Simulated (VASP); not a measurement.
## Au: relaxation of cell and atoms with r2SCAN

Au:

```
CELL_PARAMETERS angstrom
-1.65727 1.65727 1.65727
1.65727 -1.65727 1.65727
1.65727 1.65727 -1.65727
ATOMIC_POSITIONS crystal
Au 0.00000 0.00000 0.00000
```

This isn't the form of Au at room conditions, which is fcc.

```
Program                : VASP 6.6.1
Task                   : relaxation of cell and atoms
Functional             : r2SCAN
Potentials or basis    : VASP PAW PBE potentials, release 64 (Au)
Cutoff                 : 550 eV
k mesh                 : 9 × 9 × 9
Occupations            : fermi-dirac, width 0.1 eV
Spin                   : no spin polarisation
Target pressure        : 40 GPa
Dipole correction      : no
Further INCAR settings : ALGO = Normal; EDIFF = 1e-07; IBRION = 2; EDIFFG = -0.03; NSW = 50; ISIF = 3
```

The relaxed volume is 15.01 Å³/atom and the relaxed cell is a = 2.691 Å, b = 2.691 Å, c = 2.691 Å, α = 109.47°, β = 109.47°, γ = 109.47°. The space group after relaxing (to 0.1 Å) is Im-3m (No. 229) and the energy change on relaxing (the run minimises the enthalpy) is +274.2 meV/atom. The ionic steps are 9. The pressure after relaxing is 40.0 GPa. The band gap on the k mesh is zero (an odd number of electrons rules out a gap without spin polarisation).

Step by step:
```tsv
step	energy change (eV)	largest force (eV/Å)	pressure (GPa)	volume (Å³)
1	0.0000	0.0000	-3.88	18.21
2	14.3040	0.0000	1055.82	7.98
3	0.0061	0.0000	6.34	17.05
4	0.0564	0.0000	15.76	16.31
5	0.3284	0.0000	45.06	14.80
6	0.2672	0.0000	39.35	15.04
7	0.2820	0.0000	40.76	14.98
8	0.2496	0.0000	37.66	15.11
9	0.2742	0.0000	40.02	15.01
```

Final structure:
```
Au
1.0
    -1.55391    1.55391    1.55391
     1.55391   -1.55391    1.55391
     1.55391    1.55391   -1.55391
Au
1
Cartesian
  0.0000 0.0000 0.0000
```

Levels at points of the mesh, in eV from the Fermi level:
```
           k point  band 3  band 4  band 5  band 6  band 7  band 8  band 9
(0.00, 0.00, 0.00)   -5.78   -5.78   -3.36   -3.36   17.52   17.52   17.52
```

Wall time 2.6 min on 1 thread of Intel Xeon 8481C, with other jobs on the host, peak memory 0.17 GiB.

Caveat: the cell is relaxed towards a set pressure, so the run minimises the enthalpy, not the energy; the volume moved by over 15 % at a fixed basis, so the end points are rough; the PAW data sets were made with another functional, which shifts forces and pressure a little; spin-orbit coupling is left out, which moves the levels of the heavy elements.
